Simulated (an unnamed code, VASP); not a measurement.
## AgBr: VASP beside the unnamed code

The input INCAR:

```
SYSTEM = AgBr
ALGO     = Normal         ! electronic algorithm
EDIFF    = 1E-6           ! SCF threshold, eV
ENCUT    = 500            ! plane-wave cutoff, eV
GGA      = PE             ! functional
GGA_COMPAT= .FALSE.      
ISIF     = 2              ! what is computed and relaxed
ISMEAR   = -1             ! smearing method
LASPH    = .TRUE.         ! aspherical terms in the spheres
LCHARG   = .FALSE.        ! write CHGCAR
LREAL    = .FALSE.        ! projectors in reciprocal space
LWAVE    = .FALSE.        ! write WAVECAR
NBANDS   = 16             ! bands
NELM     = 120            ! most SCF steps
PREC     = Accurate       ! precision mode
SIGMA    = 0.03           ! smearing width, eV
```

The input KPOINTS:

```
k-points
0
G
  7 7 7
  0 0 0
```

The input POSCAR:

```
AgBr
1.0
    0.0000000000      2.8763975868      2.8763975868
    2.8763975868      0.0000000000      2.8763975868
    2.8763975868      2.8763975868      0.0000000000
Ag Br
1 1
Direct
    0.5000000000      0.5000000000      0.5000000000
    0.0000000000      0.0000000000      0.0000000000
```

Input for the unnamed code:

```yaml
crystal:
  lattice:
    - [0.0, 2.8763975868, 2.8763975868]
    - [2.8763975868, 0.0, 2.8763975868]
    - [2.8763975868, 2.8763975868, 0.0]
  atoms:
    - { symbol: Ag, position: [0.5, 0.5, 0.5] }
    - { symbol: Br, position: [0.0, 0.0, 0.0] }
kpoints:
  mp_grid: { grid: [7, 7, 7] }
  band_path:
    path:
      - [0.0, 0.0, 0.0]
      - [0.5, 0.0, 0.5]
      - [0.625, 0.25, 0.625]
      - [0.375, 0.375, 0.75]
      - [0.0, 0.0, 0.0]
      - [0.5, 0.5, 0.5]
      - [0.5, 0.25, 0.75]
      - [0.5, 0.0, 0.5]
    npoints: 5
scf:
  occupations: { method: fermi_dirac, width: 0.03 }
hamiltonian:
  xc: pbe
  pseudopotentials: { kind: all_electron, lapw: { basis_error: 0.0005 } }
output:
  forces: true
  stress: true
  eigenvalues: true
```

Change from the starting cell: volume scaled by 0.99.

Alike in both runs: task single point; functional PBE; k mesh 7 × 7 × 7; occupations fermi-dirac, width 0.03 eV; no spin polarisation.

|  | VASP | unnamed code |
| --- | --- | --- |
| version | VASP 6.6.1 | unnamed code |
| potentials or method | VASP PAW PBE potentials, release 64 (Ag, Br), cutoff 500 eV | all-electron LAPW, scalar-relativistic |

```tsv
	VASP	unnamed code	unnamed code less VASP
pressure (GPa)	2.0	2.0	+0.04
```

The unnamed code ran all-electron here, and VASP with PAW potentials.

Cost of the runs:

- unnamed code: 4.9 s of wall time on 1 thread of an Intel Xeon 6975P-C (Granite Rapids), started by `dft run input.yaml --threads 1 --pin off --max-ram 3072MiB --backend cpu --events-out ev --progress --plain --runs-dir out`.

Each run was timed once on a host shared with other jobs, which can slow it. A time includes anything else that the run computed. The unnamed code was a development build.
